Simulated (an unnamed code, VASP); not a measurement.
## WSe2 in VASP and in the unnamed code

The input INCAR:

```
ALGO = Normal
EDIFF = 1E-6
ENCUT = 520
ISIF = 2
ISMEAR = 0
LASPH = T
LCHARG = T
LELF = T
LREAL = F
LVHAR = T
LWAVE = F
NBANDS = 35
NELM = 60
PREC = Accurate
SIGMA = 0.05
```

Contents of KPOINTS:

```
k-points
0
Gamma
  9 9 2
```

Contents of POSCAR:

```
WSe2
1.0
    3.2486079436      0.0000000000      0.0000000000
   -1.6243039718      2.8133770061      0.0000000000
    0.0000000000      0.0000000000     23.6283233151
W Se
2 4
Direct
    0.5902877751      0.3333333333      0.1354666708
    0.3940499130      0.6666666667      0.8645333292
    0.2902379514      0.6666666667      0.2058884835
    0.7263946649      0.3333333333      0.9351101390
    0.2915786238      0.6666666667      0.0648898610
    0.7282497319      0.3333333333      0.7941115165
```

Input for the unnamed code:

```yaml
crystal:
  lattice:
    - [3.2486079436, 0.0, 0.0]
    - [-1.6243039718, 2.8133770061, 0.0]
    - [0.0, 0.0, 23.6283233151]
  atoms:
    - { symbol: W, position: [0.5902877751, 0.3333333333, 0.1354666708] }
    - { symbol: W, position: [0.394049913, 0.6666666667, 0.8645333292] }
    - { symbol: Se, position: [0.2902379514, 0.6666666667, 0.2058884835] }
    - { symbol: Se, position: [0.7263946649, 0.3333333333, 0.935110139] }
    - { symbol: Se, position: [0.2915786238, 0.6666666667, 0.064889861] }
    - { symbol: Se, position: [0.7282497319, 0.3333333333, 0.7941115165] }
basis:
  ecutwfc: 420
kpoints:
  mp_grid: { grid: [9, 9, 2] }
hamiltonian:
  xc: lda
  pseudopotentials: { kind: paw, paw: { folder: soft_1 } }
scf:
  occupations: { method: gaussian, width: 0.05 }
output:
  forces: true
  stress: true
  eigenvalues: true
```

Change from the starting cell: mode 4 frozen in at -0.200 Å and mode 11 at -0.060 Å (largest displacements).

Alike in both runs: task single point; functional LDA; k mesh 9 × 9 × 2; occupations gaussian, width 0.05 eV; no spin polarisation.

```csv
,VASP,unnamed code
version,VASP 6.6.1,unnamed code
potentials or method,"VASP PAW LDA potentials, release 64 (W_sv, Se)","scalar-relativistic, plane waves, PAW"
plane-wave cutoff (eV),520,420
valence electrons in the cell,52,92
```

|  | VASP | unnamed code | unnamed code less VASP |
| --- | --- | --- | --- |
| gap on the k mesh at the Fermi level (eV) | 1.33 | 1.34 | +0.009 |
| least direct gap on the mesh (eV) | 1.68 | 1.68 | -0.002 |
| rms of the force components (eV/Å) | 0.629 | 0.619 | -0.0092 |

The unnamed code warns that its potentials were made for another functional, while VASP's fit it. LDA's correlation is that of Perdew and Zunger in VASP and of Perdew and Wang (1992) in the unnamed code. Atom by atom the forces differ by 0.049 eV/Å (rms over components). VASP's potentials hold 52 valence electrons a cell and the unnamed code's 92, so a difference there can come from the potentials and not from the codes.

Neither program's run includes spin-orbit coupling.

Time and hardware:

- unnamed code: 86 s of wall time on 2 threads of an Arm Neoverse N1, started by `dft run input.yaml --threads 2 --pin off --max-ram 4096MiB --backend cpu --events-out ev --progress --plain --runs-dir out`.

Each time is that of a single run on a shared host, so it is rough. A run may also have computed things that aren't shown. The unnamed code was a development build. These times show the scale of the cost.
